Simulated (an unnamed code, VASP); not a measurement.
# V in VASP and in the unnamed code

INCAR

```
  PREC = Accurate
  ENCUT = 500
  EDIFF = 1E-7
  ISMEAR = 0
  SIGMA = 0.1
  LREAL = F
  LASPH = T
  NELM = 200
  ALGO = Normal
  ISIF = 3
  LWAVE = F
  LCHARG = F
  ISPIN = 2
  MAGMOM = 1.18 -0.14 -0.14
  LORBIT = 11
  LMAXMIX = 4
  GGA = PE
  IBRION = 2
  NSW = 80
  EDIFFG = -0.05
  GGA_COMPAT = F
  NELMIN = 4
```

The input KPOINTS:

```
regular mesh
0
Gamma
  6 6 8
```

Contents of POSCAR:

```
V
1.0
    4.4403798700      0.0000000000      0.0000000000
   -2.2201899350      3.8454817698      0.0000000000
    0.0000000000      0.0000000000      2.7461126142
V
3
Direct
    0.0000000000      0.0000000000      0.0000000000
    0.3333333333      0.6666666667      0.5000000000
    0.6666666667      0.3333333333      0.5000000000
```

Input for the unnamed code:

```yaml
crystal:
  lattice:
    - [4.44037987, 0.0, 0.0]
    - [-2.220189935, 3.8454817698, 0.0]
    - [0.0, 0.0, 2.7461126142]
  atoms:
    - { symbol: V, position: [0.0, 0.0, 0.0], spin: 1.18 }
    - { symbol: V, position: [0.3333333333, 0.6666666667, 0.5], spin: -0.14 }
    - { symbol: V, position: [0.6666666667, 0.3333333333, 0.5], spin: -0.14 }
basis:
  ecutwfc: 420
kpoints:
  mp_grid: { grid: [6, 6, 8] }
hamiltonian:
  xc: pbe
scf:
  occupations: { method: gaussian, width: 0.1 }
output:
  forces: true
  stress: true
  eigenvalues: true
  populations: true
magnetization:
  spin_polarized: true
relax:
  adjacent_minimum: "off"
  f_tol: 0.05
  max_steps: 60
  cell: { stress_tol: 0.5 }
```

Alike in both runs: task relaxation of cell and atoms; functional PBE; k mesh 6 × 6 × 8; occupations gaussian, width 0.1 eV; collinear spin.

|  | VASP | unnamed code |
| --- | --- | --- |
| version | VASP 6.6.1 | unnamed code |
| potentials or method | VASP PAW PBE potentials, release 64 (V_sv) | scalar-relativistic, plane waves, PAW |
| plane-wave cutoff (eV) | 500 | 420 |
| valence electrons in the cell | 39 | 39 |

```tsv
	VASP	unnamed code	unnamed code less VASP
gap on the k mesh at the Fermi level, each at its own relaxed structure (eV)	none	none	-
net moment per atom (μB)	0.00	0.00	0.000
relaxed volume (Å³/atom)	13.65	13.64	-0.020
relaxed length of the cell vector where the two differ most in proportion (Å)	2.386	2.382	-0.0037
```

A gap of «none» marks a metal or a gap that the smearing closes. The unnamed code's warnings: seeded moment not kept.

Cost of the runs:

- unnamed code: 42 s of wall time on 1 thread of an Intel Xeon Platinum 8375C (Ice Lake), started by `dft run input.yaml --threads 1 --pin off --max-ram 2560MiB --backend cpu --events-out ev --progress --plain --runs-dir out`.

Each time is that of a single run on a shared host, so it is rough. The unnamed code's time covers its whole relaxation, of 7 steps. The unnamed code was a development build. These times show the scale of the cost.
